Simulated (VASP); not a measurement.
Crystal: ZrPdSe4.

```
Zr Pd Se
1.0
     5.56949    0.00000    0.00000
    -2.78475    4.82332    0.00000
     0.00000    0.00000    4.91541
Zr Pd Se
1 1 4
Direct
  0.33333 0.66667 0.00000
  0.00000 0.00000 0.00000
  0.66667 0.33333 0.00000
  0.49135 0.98270 0.50000
  0.01730 0.50865 0.50000
  0.49135 0.50865 0.50000
```

The cell was generated, and may not be a known phase.

* Program: VASP 6.6.1
* Task: relaxation of cell and atoms
* Functional: PBE
* Potentials or basis: VASP PAW PBE potentials, release 64 (Zr_sv, Pd, Se)
* Cutoff: 600 eV
* k mesh: 6 × 6 × 4
* Occupations: gaussian, width 0.1 eV
* Spin: no spin polarisation

At the start: pressure -1.0 GPa; volume 22.01 Å³/atom.

Problem. Where does the relaxation end?

Solution. Over 6 steps the energy falls by 32.7 meV/atom and the volume is 21.43 Å³/atom (-2.6 %); space group P-6m2 (No. 187, to 0.1 Å) before and after.

Step by step:
```csv
step,energy change (eV),largest force (eV/Å),pressure (GPa),volume (Å³)
1,0.0000,0.1925,-0.97,132.04
2,-0.1196,0.3815,-0.12,129.46
3,-0.1675,0.5137,1.32,126.65
4,-0.1926,0.1231,-0.57,129.25
5,-0.1961,0.0415,-0.12,128.56
6,-0.1960,0.0324,-0.15,128.60
```

Final structure:
```cif
data_structure
_symmetry_space_group_name_H-M 'P 1'
_symmetry_Int_Tables_number 1
_cell_length_a 5.3451
_cell_length_b 5.3451
_cell_length_c 5.1974
_cell_angle_alpha 90.000
_cell_angle_beta 90.000
_cell_angle_gamma 120.000
_cell_volume 128.60
loop_
_atom_site_label
_atom_site_type_symbol
_atom_site_fract_x
_atom_site_fract_y
_atom_site_fract_z
_atom_site_occupancy
Zr1 Zr 0.33333 0.66667 0.00000 1
Pd1 Pd 0.00000 0.00000 0.00000 1
Se1 Se 0.66667 0.33333 0.00000 1
Se2 Se 0.49614 0.99228 0.50000 1
Se3 Se 0.00772 0.50386 0.50000 1
Se4 Se 0.49614 0.50386 0.50000 1
```

Time and hardware: the PBE cell relaxation behind this (6 atoms in its input) took 4.4 min of wall time on one MPI rank of Intel Xeon 6975P-C (Granite Rapids). The command was `mpirun -np 1 vasp_std > vasp.out`. The host was shared with other jobs.
